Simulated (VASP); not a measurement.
# KCdF3: relaxation of cell and atoms with LDA

Crystal: KCdF3.

```
CELL_PARAMETERS angstrom
4.38209 0.00000 0.00000
0.00000 4.38209 0.00000
0.00000 0.00000 4.38209
ATOMIC_POSITIONS crystal
K 0.00000 0.00000 0.00000
Cd 0.50000 0.50000 0.50000
F 0.00000 0.50000 0.50000
F 0.50000 0.00000 0.50000
F 0.50000 0.50000 0.00000
```

```json
{
  "Program": "VASP 6.6.1",
  "Task": "relaxation of cell and atoms",
  "Functional": "LDA",
  "Potentials or basis": "VASP PAW LDA potentials, release 64 (K_sv, Cd, F)",
  "Cutoff": "600 eV",
  "k mesh": "4 × 4 × 4",
  "Occupations": "gaussian, width 0.01 eV",
  "Spin": "no spin polarisation",
  "Target pressure": "10 GPa",
  "Dipole correction": "no",
  "Further INCAR settings": "ALGO = Normal; EDIFF = 1e-07; IBRION = 2; EDIFFG = -0.01; NSW = 80; ISIF = 3"
}
```

```yaml
Relaxed_volume: 14.51 Å³/atom
Relaxed_cell: a = 4.171 Å, b = 4.171 Å, c = 4.171 Å, α = 90.00°, β = 90.00°, γ = 90.00°
Space_group_after_relaxing_to_0.1_Å: Pm-3m (No. 221)
Energy_change_on_relaxing_the_run_minimises_the_enthalpy: +37.1 meV/atom
Ionic_steps: 3
Pressure_after_relaxing: 10.0 GPa
Band_gap_on_the_k_mesh: 2.79 eV (least direct gap 5.62 eV)
```

The path:
```csv
step,energy change (eV),largest force (eV/Å),pressure (GPa),volume (Å³)
1,0.0000,0.0000,-2.98,84.15
2,0.5238,0.0000,17.77,68.61
3,0.1854,0.0000,9.99,72.57
```

Final structure:
```
CELL_PARAMETERS angstrom
4.17111 0.00000 0.00000
0.00000 4.17111 0.00000
0.00000 0.00000 4.17111
ATOMIC_POSITIONS crystal
K 0.00000 0.00000 0.00000
Cd 0.50000 0.50000 0.50000
F 0.00000 0.50000 0.50000
F 0.50000 0.00000 0.50000
F 0.50000 0.50000 0.00000
```

Levels at points of the mesh, in eV from the valence-band top:
```csv
k point,band 19,band 20,band 21,band 22,band 23,band 24
"(0.00, 0.00, 0.00)",-2.83,-2.83,-2.83,2.79,7.20,7.20
"(0.50, 0.00, 0.00)",-2.48,-2.48,-1.97,5.81,6.47,8.10
"(0.50, 0.50, 0.00)",-2.55,-2.44,0.00,7.01,8.38,8.51
"(0.50, 0.50, 0.50)",-2.42,0.00,0.00,7.05,7.05,7.05
```

It took 54 s on 1 thread of Intel Xeon 8481C, on a shared host, peak memory 0.19 GiB.

Caveat: the cell is relaxed towards a set pressure, so the run minimises the enthalpy, not the energy. A k mesh can miss the band edges.
